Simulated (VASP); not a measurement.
# CoSi (NiAs type) (P6_3/mmc) in VASP: further runs, part 2 of 2

VASP 6.6.1. The steps go on from the part before.

### 4 Relaxation of shape and atoms at fixed volume, PBE

This run uses another cell than the first one, of 6.84 Å³/atom.

The input, INCAR:

```
PREC = Accurate
ENCUT = 600
EDIFF = 1E-6
ISMEAR = -1
SIGMA = 0.08
LREAL = False
LASPH = True
NELM = 60
ALGO = Normal
ISIF = 4
LWAVE = False
LCHARG = False
GGA = PE
IBRION = 2
NSW = 50
EDIFFG = -0.005
```

The input, KPOINTS:

```
regular mesh
0
Gamma
  12 12 7
```

The input, POSCAR:

```
CoSi
1.0
    2.7696937070      0.0000000000      0.0000000000
   -1.3848468535      2.3986251110      0.0000000000
    0.0000000000      0.0000000000      4.1158427032
Co Si
2 2
Direct
    0.0000000000      0.0000000000      0.0000000000
    0.0000000000      0.0000000000      0.5000000000
    0.3333333333      0.6666666667      0.2500000000
    0.6666666667      0.3333333333      0.7500000000
```

Potentials or basis: VASP PAW PBE potentials, release 64 (Co, Si).

Command:

```sh
$ cat potpaw_PBE.64/Co/POTCAR potpaw_PBE.64/Si/POTCAR > POTCAR
$ mpirun -np 1 vasp_std > vasp.out
```

OUTCAR:

```text
PREC = Accurate
   ENCUT = 600
   EDIFF = 1E-6
   ISMEAR = -1
   LREAL = False
   LASPH = True
   NELM = 60
   ISIF = 4
   GGA = PE
   IBRION = 2
   NSW = 50
   EDIFFG = -0.005

 ion  position               nearest neighbor table
   1  0.000  0.000  0.000-   3 1.90   4 1.90   4 1.90   3 1.90   4 1.90   3 1.90   2 2.06   2 2.06

   2  0.000  0.000  0.500-   3 1.90   4 1.90   4 1.90   3 1.90   4 1.90   3 1.90   1 2.06   1 2.06

   3  0.333  0.667  0.250-   1 1.90   2 1.90   1 1.90   2 1.90   1 1.90   2 1.90   4 2.61   4 2.61
                             4 2.61   4 2.61   4 2.61   4 2.61
   4  0.667  0.333  0.750-   1 1.90   2 1.90   1 1.90   2 1.90   1 1.90   2 1.90   3 2.61   3 2.61
                             3 2.61   3 2.61   3 2.61   3 2.61

  LATTYP: Found a hexagonal cell.
 ALAT       =     2.7696937070
 C/A-ratio  =     1.4860281095

  Lattice vectors:

 A1 = (   2.7696937070,   0.0000000000,   0.0000000000)
 A2 = (  -1.3848468535,   2.3986251110,   0.0000000000)
 A3 = (   0.0000000000,   0.0000000000,   4.1158427032)

Analysis of symmetry for initial positions (statically):
=====================================================================
 Subroutine PRICEL returns:
 Original cell was already a primitive cell.

 Routine SETGRP: Setting up the symmetry group for a
 hexagonal supercell.

 Subroutine GETGRP returns: Found 24 space group operations
 (whereof 12 operations were pure point group operations)
 out of a pool of 24 trial point group operations.

The static configuration has the point symmetry D_3d.
 The point group associated with its full space group is D_6h.

Analysis of symmetry for dynamics (positions and initial velocities):
=====================================================================
 Subroutine PRICEL returns:
 Original cell was already a primitive cell.

 Routine SETGRP: Setting up the symmetry group for a
 hexagonal supercell.

 Subroutine GETGRP returns: Found 24 space group operations
 (whereof 12 operations were pure point group operations)
 out of a pool of 24 trial point group operations.

The dynamic configuration has the point symmetry D_3d.
 The point group associated with its full space group is D_6h.

 Subroutine INISYM returns: Found 24 space group operations
 (whereof 12 operations are pure point group operations),
 and found     1 'primitive' translations

----------------------------------------------------------------------------------------

                                     Primitive cell

  volume of cell :      27.3434

  direct lattice vectors                    reciprocal lattice vectors
     2.769693707  0.000000000  0.000000000     0.361050754  0.208452750  0.000000000
    -1.384846854  2.398625111  0.000000000     0.000000000  0.416905499  0.000000000
     0.000000000  0.000000000  4.115842703     0.000000000  0.000000000  0.242963610

  length of vectors
     2.769693707  2.769693707  4.115842703     0.416905499  0.416905499  0.242963610

  position of ions in fractional coordinates (direct lattice)
     0.000000000  0.000000000  0.000000000
     0.000000000  0.000000000  0.500000000
     0.333333333  0.666666667  0.250000000
     0.666666667  0.333333333  0.750000000

[... 72 lines left out ...]
   ISPIN  =      1    spin polarized calculation?
   LNONCOLLINEAR =      F non collinear calculations
   LSORBIT =      F    spin-orbit coupling
   LASPH  =      T    aspherical Exc in radial PAW
   ENCUT  =  600.0 eV  44.10 Ry    6.64 a.u.   5.53  5.53  8.22*2*pi/ulx,y,z
   NELM   =     60;   NELMIN=  2; NELMDL= -5     # of ELM steps
   EDIFF  = 0.1E-05   stopping-criterion for ELM
   LREAL  =      F    real-space projection
   EDIFFG = -.5E-02   stopping-criterion for IOM
   NSW    =     50    number of steps for IOM
   IBRION =      2    ionic relax: 0-MD 1-quasi-New 2-CG
   NFREE  =      1    steps in history (QN), initial steepest desc. (CG)
   ISIF   =      4    stress and relaxation
   ISYM   =      2    0-nonsym 1-usesym 2-fastsym
   POTIM  = 0.5000    time-step for ionic-motion
   TEBEG  =    0.0;   TEEND  =   0.0 temperature during run
   PSTRESS=    0.0 pullay stress
   NELECT =      26.0000    total number of electrons
   NUPDOWN=      -1.0000    fix difference up-down
   EMIN   =  10.00;   EMAX   =-10.00  energy-range for DOS
   EFERMI =   0.00;   METHOD = LEGACY
   ISMEAR =    -1;   SIGMA  =   0.08  broadening in eV -4-tet -1-fermi 0-gaus
   EFERMI_NEDOS =   21; number of points for ismear=-14 and -15
   IALGO  =     38    algorithm
   IMIX   =      4    mixing-type and parameters
     AMIX     =   0.40;   BMIX     =  1.00
     AMIX_MAG =   1.60;   BMIX_MAG =  1.00
  volume/ion in A,a.u.               =       6.84        46.13
  Fermi-wavevector in a.u.,A,eV,Ry     =   1.609836  3.042149 35.260479  2.591572
  Thomas-Fermi vector in A             =   2.705482
   LORBIT       =      0    0 simple, 1 ext, 2 COOP (PROOUT), +10 PAW based schemes
   GGA     = PE    functional components
   LHFCALC =     F    Hartree Fock is set to
   AEXX    =    0.0000 exact exchange contribution
   IVDW    =     0    specifies the selected vdW correction
   LEPSILON=     F    determine dielectric tensor
   LRPA    =     F    only Hartree local field effects (RPA)
 conjugate gradient relaxation of ions
 non-spin polarized calculation
  energy-cutoff  :      600.00
  volume of cell :       27.34
 maximum number of plane-waves:       934
 NGX is ok and might be reduce to    24
   NGX = 11   NGY = 11   NGZ = 17

--------------------------------------- Ionic step        1  -------------------------------------------

 number of electron      25.9999998 magnetization

 Free energy of the ion-electron system (eV)
  ---------------------------------------------------
  ext. energy  EPLUGINS =         0.00000000
  ---------------------------------------------------
  free energy    TOTEN  =       -10.18784704 eV

  energy without entropy =      -10.16861397  energy(sigma->0) =      -10.17823051

------------------------ aborting loop because EDIFF is reached ----------------------------------------

  FORCE on cell =-STRESS in cart. coord.  units (eV):
  Direction    XX          YY          ZZ          XY          YZ          ZX
  --------------------------------------------------------------------------------------
  -------------------------------------------------------------------------------------
  Total       62.8146297     62.8146297     75.6647265      0.0000000     -0.0000000      0.0000000
  in kB     3680.5989470   3680.5989471   4433.5453996      0.0000000     -0.0000000      0.0000000
  external PRESSURE =    3931.5810979 kB  Pullay stress =       0.0000000 kB
[... 95 lines left out ...]
  FREE ENERGIE OF THE ION-ELECTRON SYSTEM (eV)
  ---------------------------------------------------
  free  energy   TOTEN  =       -10.9783371501 eV

  energy  without entropy=      -10.9401695787  energy(sigma->0) =      -10.95925336

[... ionic steps 4 to 8 ...]

--------------------------------------- Ionic step        9  -------------------------------------------

 number of electron      25.9999969 magnetization

------------------------ aborting loop because EDIFF is reached ----------------------------------------
[... 71 lines left out ...]
--------------------------------------- Ionic step       11  -------------------------------------------

 number of electron      25.9999966 magnetization

 Free energy of the ion-electron system (eV)
  ---------------------------------------------------
  ext. energy  EPLUGINS =         0.00000000
  ---------------------------------------------------
  free energy    TOTEN  =       -15.87012995 eV

  energy without entropy =      -15.81014832  energy(sigma->0) =      -15.84013913

 E-fermi :  21.3431     XC(G=0): -15.4179

 val. band max:       21.3343075724   @ k =   0.2500   0.1667   0.1429
 cond. band min:      21.3554730468   @ k =   0.4167   0.0833   0.2857
 fundamental gap:      0.0211654744
 Fermi energy:        21.3431158524

 k-point     1 :       0.0000    0.0000    0.0000
  band No.  band energies     occupation
      1       2.3402      2.00000
      2       4.4696      2.00000
      3       8.9941      2.00000
      4      13.4947      2.00000
      5      15.9236      2.00000
      6      16.2595      2.00000
[... 457 lines left out ...]
      4      13.9742      2.00000
      5      14.7982      2.00000
      6      15.5835      2.00000
[... 9 lines left out ...]
     16      24.3625      0.00000
     17      27.3661      0.00000

 [... further k-points ...]

------------------------ aborting loop because EDIFF is reached ----------------------------------------

  FORCE on cell =-STRESS in cart. coord.  units (eV):
  Direction    XX          YY          ZZ          XY          YZ          ZX
  --------------------------------------------------------------------------------------
  -------------------------------------------------------------------------------------
  Total       50.7638171     50.7638172     50.7571123     -0.0000000      0.0000000      0.0000000
  in kB     2974.4862409   2974.4862425   2974.0933733     -0.0000000      0.0000000      0.0000000
  external PRESSURE =    2974.3552856 kB  Pullay stress =       0.0000000 kB
[... 19 lines left out ...]
  FREE ENERGIE OF THE ION-ELECTRON SYSTEM (eV)
  ---------------------------------------------------
  free  energy   TOTEN  =       -15.8701299505 eV

  energy  without entropy=      -15.8101483166  energy(sigma->0) =      -15.84013913

 reached required accuracy - stopping structural energy minimisation
```

OSZICAR:

```text
N       E                     dE             d eps       ncg     rms          rms(c)
DAV:   1     0.184142881911E+03    0.18414E+03   -0.13521E+04  2624   0.220E+03
[... 105 lines left out ...]
DAV:   1    -0.158765726485E+02   -0.12602E-01   -0.39888E-01  2710   0.552E+00    0.538E-01
DAV:   2    -0.158720794455E+02    0.44932E-02   -0.98632E-03  3390   0.117E+00    0.305E-01
DAV:   3    -0.158702464104E+02    0.18330E-02   -0.21261E-03  3092   0.437E-01    0.951E-02
DAV:   4    -0.158701970240E+02    0.49386E-04   -0.98074E-04  3302   0.536E-01    0.102E-01
DAV:   5    -0.158701285763E+02    0.68448E-04   -0.31315E-04  2983   0.320E-01    0.160E-02
DAV:   6    -0.158701300177E+02   -0.14414E-05   -0.10462E-05  3561   0.326E-02    0.709E-03
DAV:   7    -0.158701299505E+02    0.67226E-07   -0.76421E-07  1377   0.160E-02
  11 F= -.15870130E+02 E0= -.15840139E+02  d E =-.208050E-02
```

CONTCAR:

```text
CoSi
   1.00000000000000
     2.2189784715694421   -0.0000000000000000    0.0000000000000000
    -1.1094892357847210    1.9216917273656313   -0.0000000000000000
     0.0000000000000000   -0.0000000000000000    6.4123331774523376
  Co              Si
     2     2
Direct
     0.0000000000000000    0.0000000000000000    0.0000000000000000
     0.0000000000000000    0.0000000000000000    0.5000000000000000
     0.3333333332999970    0.6666666667000030    0.2500000000000000
     0.6666666667000030    0.3333333332999970    0.7500000000000000

  0.00000000E+00  0.00000000E+00  0.00000000E+00
  0.00000000E+00  0.00000000E+00  0.00000000E+00
  0.00000000E+00  0.00000000E+00  0.00000000E+00
  0.00000000E+00  0.00000000E+00  0.00000000E+00
```

Run time: 2.3 min. Hardware: 1 thread of Intel Xeon 6975P-C (Granite Rapids), shared host; peak memory 0.18 GiB.

Results:

```yaml
Free_energy: -15.8701 eV
Energy_gained_by_relaxing: 1420.6 meV/atom
Ionic_steps: 11
Pressure_after_relaxing: 297.4 GPa
Band_gap_on_the_k_mesh: zero (bands 13 and 14 overlap by 2.64 eV)
```

The path:
```tsv
step	energy change (eV)	largest force (eV/Å)	pressure (GPa)	volume (Å³)
1	0.0000	0.0000	393.16	27.34
2	-0.6619	0.0000	376.09	27.34
3	-0.7905	0.0000	371.98	27.34
4	-1.4454	0.0000	361.13	27.34
5	-3.8463	0.0000	331.10	27.34
6	-4.9465	0.0000	290.70	27.34
7	-5.6288	0.0000	301.49	27.34
8	-5.6809	0.0000	298.12	27.34
9	-5.6802	0.0000	296.73	27.34
10	-5.6761	0.0000	298.74	27.34
11	-5.6823	0.0000	297.44	27.34
```

Final structure:
```yaml
crystal:
  lattice:
    - [2.21898, 0.00000, 0.00000]
    - [-1.10949, 1.92169, 0.00000]
    - [0.00000, 0.00000, 6.41233]
  atoms:
    - { symbol: Co, position: [0.00000, 0.00000, 0.00000] }
    - { symbol: Co, position: [0.00000, 0.00000, 0.50000] }
    - { symbol: Si, position: [0.33333, 0.66667, 0.25000] }
    - { symbol: Si, position: [0.66667, 0.33333, 0.75000] }
```

Levels at points of the mesh, in eV from the Fermi level:
```tsv
k point	band 9	band 10	band 11	band 12	band 13	band 14	band 15	band 16	band 17
(0.00, 0.00, 0.00)	-3.42	-3.42	-2.01	-2.01	-1.72	-1.72	4.17	9.21	14.28
(0.50, 0.00, 0.00)	-3.41	-3.17	-2.77	0.27	0.27	0.82	2.28	3.71	5.33
```

Caveat: a cell axis changed by over 15 % at a fixed basis, so the end point is rough; the run has no spin polarisation. Spin polarisation is off, so any magnetic state and its effect on volume and gap are missing.

### 5 Overview

| task | cell | cutoff (eV) | gap on the mesh (eV) | pressure (GPa) |
| --- | --- | --- | --- | --- |
| single point | a = 3.299, b = 3.299, c = 4.959 Å, angles 90.0, 90.0, 120.0°, 4 atoms | 520 | none | 12.3 |
| single point | a = 3.380, b = 3.380, c = 5.023 Å, angles 90.0, 90.0, 120.0°, 4 atoms | 520 | none | -0.3 |
| relaxation of shape and atoms at fixed volume | relaxed from a = 2.770, b = 2.770, c = 4.116 Å, angles 90.0, 90.0, 120.0°, 4 atoms | 600 | none | 297.4 |

Alike in all rows: level PBE; potentials or basis VASP PAW PBE potentials, release 64 (Co, Si); no spin polarisation; k mesh 12 × 12 × 7; smearing fermi-dirac 0.08 eV.

Caveats: the run has no spin polarisation; the cell stands under pressure (at least some runs); a cell axis changed by over 15 % at a fixed basis, so the end point is rough (at least some runs).

Total energies depend on the potentials used, so only differences within one code and one set of settings carry meaning.

The gap in the log of VASP goes by the Fermi energy; the results here count the filled bands.